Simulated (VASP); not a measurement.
Here is a VASP 6.6.1 calculation.

Contents of INCAR:

```
SYSTEM = BAs
PREC = Accurate ; ENCUT = 420
EDIFF = 1E-6 ; ISMEAR = 0
SIGMA = 0.03 ; LREAL = .FALSE.
LASPH = .TRUE. ; NELM = 200
ALGO = Normal ; ISIF = 2
LWAVE = .FALSE. ; LCHARG = .TRUE.
LNONCOLLINEAR = .TRUE. ; MAGMOM = 0 0 0 0 0 0
LORBIT = 11 ; LSORBIT = .TRUE.
GGA_COMPAT = .FALSE. ; LORBMOM = .TRUE.
LDIPOL = .TRUE. ; IDIPOL = 3
DIPOL = 0.5 0.5 0.500 ; GGA = PE
LVHAR = .TRUE. ; LVACPOTAV = .TRUE.
NBANDS = 20 ; NELMDL = -8
```

Contents of KPOINTS:

```
regular mesh
0
G
  12 12 1
  0 0 0
```

File POSCAR:

```
BAs
1.0
    3.3751406870      0.0000000000      0.0000000000
   -1.6875703435      2.9229575763      0.0000000000
    0.0000000000      0.0000000000     16.0000000000
B As
1 1
Direct
    0.3333333333      0.6666666667      0.5000000000
    0.6666666667      0.3333333333      0.5000000000
```

Potentials or basis: VASP PAW PBE potentials, release 64 (B, As).

Command:

```sh
$ cat potpaw_PBE.64/B/POTCAR potpaw_PBE.64/As/POTCAR > POTCAR
$ mpirun -np 1 vasp_ncl > vasp.out
```

Task: Predict the net moment.

Result: 0.00 μB per cell.

Moments on the atoms (μB; x, y, z):
```
B   0.00 0.00 0.00
As  0.00 0.00 0.00
```

The PBE single point with spin-orbit coupling behind this (2 atoms in its input) took 5.3 min of wall time on one MPI rank of Intel Xeon 8259CL. The host was shared with other jobs.
